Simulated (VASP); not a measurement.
Wanted: the native input for a VASP 6.6.1 run.

```yaml
Task: electric field gradients
Functional: PBE
Potentials_or_basis: VASP PAW PBE potentials, release 64 (O)
Cutoff: 520 eV
k_mesh: 18 × 18 × 18
Occupations: fermi-dirac, width 0.03 eV
Spin: no spin polarisation
Dipole_correction: no
Further_INCAR_settings: ALGO = Normal; EDIFF = 1e-08; NBANDS = 9
```

The structure of O lies in POSCAR:

```
O
1.0
    1.9837356088      0.0000000000      0.0000000000
    0.0000000000      1.9837356088      0.0000000000
    0.0000000000      0.0000000000      1.9837356088
O
1
Direct
    0.0000000000      0.0000000000      0.0000000000
```

This cell differs from its parent crystal: volume scaled by 0.98.

One way to write it, as run:

INCAR

```
SYSTEM = O
PREC = Accurate ; ENCUT = 520
EDIFF = 1E-8 ; ISMEAR = -1
SIGMA = 0.03 ; LREAL = .False.
LASPH = .True. ; NELM = 80
ALGO = Normal ; ISIF = 2
LWAVE = .False. ; LCHARG = .False.
GGA = PE ; LEFG = .True.
NBANDS = 9
```

KPOINTS

```
Automatic mesh
0
Gamma
  18 18 18
  0 0 0
```

Potentials or basis: VASP PAW PBE potentials, release 64 (O).

Command:

```bash
$ cat potpaw_PBE.64/O/POTCAR > POTCAR
$ mpirun -np 1 vasp_std > vasp.out
```

It gave:

```
Pressure               : 3.3 GPa
Band gap on the k mesh : zero (band 3 reaches 4.93 eV, above the bottom of band 4 at -0.80 eV)
```

Caveat: without QUAD_EFG the Cq values of the log hold for a quadrupole moment of 1 mb, not for the nuclei.

It took 3.5 s on 1 thread of Intel(R) Xeon(R) 6975P-C (Granite Rapids), with other jobs on the host, peak memory 0.11 GiB.
